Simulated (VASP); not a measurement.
# SbSe5 (F-43m) in VASP: notebook

Runs on SbSe5. Level: PBE. Tasks: relaxation of cell and atoms.

All numbers are computed with VASP 6.6.1; they aren't measurements. Logs are shortened: lines on timing, memory, paths and dates and some standing lists are left out, and cuts for length are marked.

## 1. The cell of the first run

Symmetry: F-43m, No. 216, cubic system. The conventional cell has a = 8.947 Å, b = 8.947 Å, c = 8.947 Å, α = 90.00°, β = 90.00°, γ = 90.00°. Within 4.9 Å of Sb (site symmetry -43m) lie 16 Se at 3.71 to 3.87 Å. Within 4.9 Å of Se (site symmetry -43m) lie 12 Se at 3.71 Å and 4 Sb at 3.87 Å. Se (site symmetry 3m) has 9 Se at 3.15 to 3.71 Å and 3 Sb at 3.71 Å within 4.1 Å.

The cell was generated, and may not be a known phase.

## 2. Relaxation of cell and atoms, PBE

File INCAR:

```
ALGO = Normal
EDIFF = 1E-7
EDIFFG = -0.08
ENCUT = 500
GGA = PE
GGA_COMPAT = F
IBRION = 2
ISIF = 3
ISMEAR = 0
LASPH = T
LCHARG = F
LREAL = F
LWAVE = F
NELM = 120
NELMIN = 4
NSW = 36
PREC = Accurate
SIGMA = 0.2
```

File KPOINTS:

```
k-points
0
Gamma
  3 3 3
```

File POSCAR:

```
SbSe5
1.0
    0.0000000000      4.4733561500      4.4733561500
    4.4733561500      0.0000000000      4.4733561500
    4.4733561500      4.4733561500      0.0000000000
Sb Se
1 5
Direct
    0.0000000000      0.0000000000      0.0000000000
    0.2500000000      0.2500000000      0.2500000000
    0.1261565700      0.6246144800      0.6246144800
    0.6246144800      0.6246144800      0.6246144800
    0.6246144800      0.6246144800      0.1261565700
    0.6246144800      0.1261565700      0.6246144800
```

Potentials or basis: VASP PAW PBE potentials, release 64 (Sb, Se).

Launch:

```bash
> cat potpaw_PBE.64/Sb/POTCAR potpaw_PBE.64/Se/POTCAR > POTCAR
> mpirun -np 1 vasp_std > vasp.out
```

OUTCAR:

```text
EDIFF = 1E-7
   EDIFFG = -0.08
   ENCUT = 500
   GGA = PE
   IBRION = 2
   ISIF = 3
   ISMEAR = 0
   LASPH = T
   LREAL = F
   NELM = 120
   NELMIN = 4
   NSW = 36
   PREC = Accurate

 ion  position               nearest neighbor table
   1  0.000  0.000  0.000-
   2  0.250  0.250  0.250-
   3  0.126  0.625  0.625-
   4  0.625  0.625  0.625-
   5  0.625  0.625  0.126-
   6  0.625  0.126  0.625-

  LATTYP: Found a face centered cubic cell.
 ALAT       =     8.9467123000

  Lattice vectors:

 A1 = (   0.0000000000,   4.4733561500,   4.4733561500)
 A2 = (   4.4733561500,   0.0000000000,   4.4733561500)
 A3 = (   4.4733561500,   4.4733561500,   0.0000000000)

Analysis of symmetry for initial positions (statically):
=====================================================================
 Subroutine PRICEL returns:
 Original cell was already a primitive cell.

 Routine SETGRP: Setting up the symmetry group for a
 face centered cubic supercell.

 Subroutine GETGRP returns: Found 24 space group operations
 (whereof 24 operations were pure point group operations)
 out of a pool of 48 trial point group operations.

The static configuration has the point symmetry T_d .

Analysis of symmetry for dynamics (positions and initial velocities):
=====================================================================
 Subroutine PRICEL returns:
 Original cell was already a primitive cell.

 Routine SETGRP: Setting up the symmetry group for a
 face centered cubic supercell.

 Subroutine GETGRP returns: Found 24 space group operations
 (whereof 24 operations were pure point group operations)
 out of a pool of 48 trial point group operations.

The dynamic configuration has the point symmetry T_d .

 Subroutine INISYM returns: Found 24 space group operations
 (whereof 24 operations are pure point group operations),
 and found     1 'primitive' translations

----------------------------------------------------------------------------------------

                                     Primitive cell

  volume of cell :     179.0319

  direct lattice vectors                    reciprocal lattice vectors
     0.000000000  4.473356150  4.473356150    -0.111772902  0.111772902  0.111772902
     4.473356150  0.000000000  4.473356150     0.111772902 -0.111772902  0.111772902
     4.473356150  4.473356150  0.000000000     0.111772902  0.111772902 -0.111772902

  length of vectors
     6.326280937  6.326280937  6.326280937     0.193596346  0.193596346  0.193596346

  position of ions in fractional coordinates (direct lattice)
     0.000000000  0.000000000  0.000000000
     0.250000000  0.250000000  0.250000000
     0.126156570  0.624614480  0.624614480
     0.624614480  0.624614480  0.624614480
     0.624614480  0.624614480  0.126156570
[... 49 lines left out ...]
   NGX,Y,Z   is equivalent  to a cutoff of  12.61, 12.61, 12.61 a.u.
   NGXF,Y,Z  is equivalent  to a cutoff of  25.23, 25.23, 25.23 a.u.
 SYSTEM =  unknown system
   PREC   = accura    normal or accurate (medium, high low for compatibility)
   ISTART =      0    job   : 0-new  1-cont  2-samecut
   ICHARG =      2    charge: 1-file 2-atom 10-const
   ISPIN  =      1    spin polarized calculation?
   LNONCOLLINEAR =      F non collinear calculations
   LSORBIT =      F    spin-orbit coupling
   LASPH  =      T    aspherical Exc in radial PAW
   ENCUT  =  500.0 eV  36.75 Ry    6.06 a.u.  11.53 11.53 11.53*2*pi/ulx,y,z
   NELM   =    120;   NELMIN=  4; NELMDL= -5     # of ELM steps
   EDIFF  = 0.1E-06   stopping-criterion for ELM
   LREAL  =      F    real-space projection
   EDIFFG = -.8E-01   stopping-criterion for IOM
   NSW    =     36    number of steps for IOM
   IBRION =      2    ionic relax: 0-MD 1-quasi-New 2-CG
   NFREE  =      1    steps in history (QN), initial steepest desc. (CG)
   ISIF   =      3    stress and relaxation
   ISYM   =      2    0-nonsym 1-usesym 2-fastsym
   POTIM  = 0.5000    time-step for ionic-motion
   TEBEG  =    0.0;   TEEND  =   0.0 temperature during run
   PSTRESS=    0.0 pullay stress
   NELECT =      35.0000    total number of electrons
   NUPDOWN=      -1.0000    fix difference up-down
   EMIN   =  10.00;   EMAX   =-10.00  energy-range for DOS
   EFERMI =   0.00;   METHOD = LEGACY
   ISMEAR =     0;   SIGMA  =   0.20  broadening in eV -4-tet -1-fermi 0-gaus
   EFERMI_NEDOS =   21; number of points for ismear=-14 and -15
   IALGO  =     38    algorithm
   IMIX   =      4    mixing-type and parameters
     AMIX     =   0.40;   BMIX     =  1.00
     AMIX_MAG =   1.60;   BMIX_MAG =  1.00
  volume/ion in A,a.u.               =      29.84       201.36
  Fermi-wavevector in a.u.,A,eV,Ry     =   0.950139  1.795503 12.282864  0.902765
  Thomas-Fermi vector in A             =   2.078488
   LORBIT       =      0    0 simple, 1 ext, 2 COOP (PROOUT), +10 PAW based schemes
   GGA     = PE    functional components
   LHFCALC =     F    Hartree Fock is set to
   AEXX    =    0.0000 exact exchange contribution
   IVDW    =     0    specifies the selected vdW correction
   LEPSILON=     F    determine dielectric tensor
   LRPA    =     F    only Hartree local field effects (RPA)
 conjugate gradient relaxation of ions
 non-spin polarized calculation
 Gauss-broadening in eV      SIGMA  =   0.20
  energy-cutoff  :      500.00
  volume of cell :      179.03
 maximum number of plane-waves:      4573
 NGX is ok and might be reduce to    48

--------------------------------------- Ionic step        1  -------------------------------------------

 number of electron      34.9999996 magnetization

 Free energy of the ion-electron system (eV)
  ---------------------------------------------------
  ext. energy  EPLUGINS =         0.00000000
  ---------------------------------------------------
  free energy    TOTEN  =       -15.91819510 eV

  energy without entropy =      -15.71866089  energy(sigma->0) =      -15.81842799

 E-fermi :   2.4583     XC(G=0):  -9.0319

 val. band max:        2.4236425459   @ k =   0.3333   0.0000   0.0000
 cond. band min:       2.5020677632   @ k =  -0.3333   0.3333   0.0000
 fundamental gap:      0.0784252172
 Fermi energy:         2.4582694912

 k-point     1 :       0.0000    0.0000    0.0000
  band No.  band energies     occupation
      1     -11.2223      2.00000
      2      -9.0812      2.00000
      3      -9.0812      2.00000
      4      -9.0812      2.00000
      5      -8.8665      2.00000
      6      -6.0795      2.00000
[... 324 lines left out ...]
--------------------------------------- Ionic step        7  -------------------------------------------

 number of electron      35.0000001 magnetization

 Free energy of the ion-electron system (eV)
  ---------------------------------------------------
  ext. energy  EPLUGINS =         0.00000000
  ---------------------------------------------------
  free energy    TOTEN  =       -17.84301892 eV

  energy without entropy =      -17.75454747  energy(sigma->0) =      -17.79878319

 E-fermi :   5.5678     XC(G=0): -10.3500

 val. band max:        5.4985136270   @ k =   0.3333   0.0000   0.0000
 cond. band min:       5.6252769887   @ k =  -0.3333   0.3333   0.0000
 fundamental gap:      0.1267633617
 Fermi energy:         5.5677822412

 k-point     1 :       0.0000    0.0000    0.0000
  band No.  band energies     occupation
      1     -10.2952      2.00000
      2      -6.3619      2.00000
      3      -6.3619      2.00000
      4      -6.3619      2.00000
      5      -6.2216      2.00000
      6      -3.1279      2.00000
[... 118 lines left out ...]
  FREE ENERGIE OF THE ION-ELECTRON SYSTEM (eV)
  ---------------------------------------------------
  free  energy   TOTEN  =       -17.8430189195 eV

  energy  without entropy=      -17.7545474664  energy(sigma->0) =      -17.79878319

 reached required accuracy - stopping structural energy minimisation
```

OSZICAR:

```text
N       E                     dE             d eps       ncg     rms          rms(c)
DAV:   1     0.198175438502E+03    0.19818E+03   -0.13064E+04   168   0.130E+03
DAV:   2     0.143949280059E+01   -0.19674E+03   -0.19320E+03   227   0.211E+02
DAV:   3    -0.155018609061E+02   -0.16941E+02   -0.16501E+02   178   0.682E+01
[... 81 lines left out ...]
DAV:   6    -0.178430167994E+02   -0.83678E-05   -0.85009E-05   240   0.440E-02    0.276E-02
DAV:   7    -0.178430182001E+02   -0.14007E-05   -0.13777E-05   240   0.168E-02    0.273E-03
DAV:   8    -0.178430184658E+02   -0.26577E-06   -0.97698E-07   194   0.528E-03    0.130E-03
DAV:   9    -0.178430189001E+02   -0.43422E-06   -0.67161E-08    99   0.162E-03    0.249E-04
DAV:  10    -0.178430189195E+02   -0.19410E-07   -0.11809E-08    89   0.627E-04
   7 F= -.17843019E+02 E0= -.17798783E+02  d E =-.186021E-02
```

It took 3.5 min on 1 thread of Intel Xeon (Emerald Rapids), shared host; peak memory 0.33 GiB.

What came out:

* Free energy: -17.8430 eV
* Relaxed volume: 22.13 Å³/atom
* Relaxed cell: a = 5.726 Å, b = 5.726 Å, c = 5.726 Å, α = 60.00°, β = 60.00°, γ = 60.00°
* Space group after relaxing (to 0.1 Å): F-43m (No. 216)
* Energy gained by relaxing: 320.8 meV/atom
* Ionic steps: 7
* Pressure after relaxing: -0.6 GPa
* Largest force after relaxing: 0.014 eV/Å
* Band gap on the k mesh: zero (an odd number of electrons rules out a gap without spin polarisation)

Forces on the atoms (eV/Å):
```
Sb   0.000  0.000  0.000
Se   0.000  0.000  0.000
Se  -0.008  0.008  0.008
Se  -0.008 -0.008 -0.008
Se   0.008  0.008 -0.008
Se   0.008 -0.008  0.008
```

The path:
```csv
step,energy change (eV),largest force (eV/Å),pressure (GPa),volume (Å³)
1,0.0000,0.1331,-9.28,179.03
2,-1.8272,0.2889,-2.86,137.90
3,-1.8916,0.3157,-0.08,131.35
4,-1.8911,0.3185,0.35,130.49
5,-1.9086,0.2325,0.44,130.32
6,-1.9230,0.0169,0.77,130.00
7,-1.9248,0.0143,-0.56,132.77
```

Final structure:
```cif
data_structure
_symmetry_space_group_name_H-M 'P 1'
_symmetry_Int_Tables_number 1
_cell_length_a 5.7263
_cell_length_b 5.7263
_cell_length_c 5.7263
_cell_angle_alpha 60.000
_cell_angle_beta 60.000
_cell_angle_gamma 60.000
_cell_volume 132.77
loop_
_atom_site_label
_atom_site_type_symbol
_atom_site_fract_x
_atom_site_fract_y
_atom_site_fract_z
_atom_site_occupancy
Sb1 Sb 0.00000 0.00000 0.00000 1
Se1 Se 0.25000 0.25000 0.25000 1
Se2 Se 0.13869 0.62044 0.62044 1
Se3 Se 0.62044 0.62044 0.62044 1
Se4 Se 0.62044 0.62044 0.13869 1
Se5 Se 0.62044 0.13869 0.62044 1
```

Caveat: the k points lie up to 0.45 Å⁻¹ apart in the final cell, too coarse for converged energies and pressures of a metal; the volume moved by over 15 % at a fixed basis, so the end points are rough; spin-orbit coupling is left out, which moves the levels of the heavy elements; an odd number of electrons without spin polarisation forces a metal; a magnetic or distorted state may lie lower.

(Part 1 of 2 ends here.)

The gap in the log of VASP goes by the Fermi energy; the results here count the filled bands.